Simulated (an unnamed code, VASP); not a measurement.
Bi2Te3: VASP beside the unnamed code

```xyz
10
Lattice="4.4123 0.0000 0.0000 -2.2061 3.8211 0.0000 0.0000 0.0000 61.2372" Properties=species:S:1:pos:R:3 pbc="T T T"
Te    0.0000    0.0000   21.4676
Te    2.2061    1.2737   25.2260
Te    0.0000    2.5474   28.9907
Te    2.2061    1.2737   32.2465
Te    0.0000    2.5474   36.0112
Te    0.0000    0.0000   39.7697
Bi    0.0000    2.5474   23.1683
Bi    0.0000    0.0000   27.2811
Bi    0.0000    0.0000   33.9561
Bi    2.2061    1.2737   38.0689
```

Alike in both runs: functional r2SCAN; k mesh 9 × 9 × 1; occupations gaussian, width 0.02 eV; no spin polarisation.

The unnamed code relaxed the structure, and its values are those at the end. VASP's run is a single point on that final structure, the one shown.

|  | VASP | unnamed code |
| --- | --- | --- |
| version | VASP 6.6.1 | unnamed code |
| potentials or method | VASP PAW PBE potentials, release 64 (Te, Bi_d) | scalar-relativistic, plane waves, PAW |
| plane-wave cutoff (eV) | 520 | 500 |
| valence electrons in the cell | 96 | 156 |

|  | VASP | unnamed code | unnamed code less VASP |
| --- | --- | --- | --- |
| gap on the k mesh at the Fermi level (eV) | 1.00 | 1.01 | +0.012 |
| least direct gap on the mesh (eV) | 1.00 | 1.01 | +0.012 |
| rms of the force components (eV/Å) | 0.007 | 0.001 | -0.0060 |

VASP's potentials were made for PBE, not for r2SCAN. With one functional, cell and mesh, what is left measures potentials, basis and numerics. VASP's potentials hold 96 valence electrons a cell and the unnamed code's 156, so a difference there can come from the potentials and not from the codes. The unnamed code's warnings: xc potential rough in thin density.

Spin-orbit coupling is off throughout.

Time and hardware:

- unnamed code: 8.6 min of wall time on 4 threads of an Arm Neoverse V1, started by `dft run input.yaml --threads 4 --pin off --max-ram 10240MiB --backend cpu --events-out ev --progress --plain --runs-dir out`.

Each run was timed once on a host shared with other jobs, which can slow it. The unnamed code's time covers its whole relaxation, of 8 steps. The unnamed code was a development build. These times show the scale of the cost.
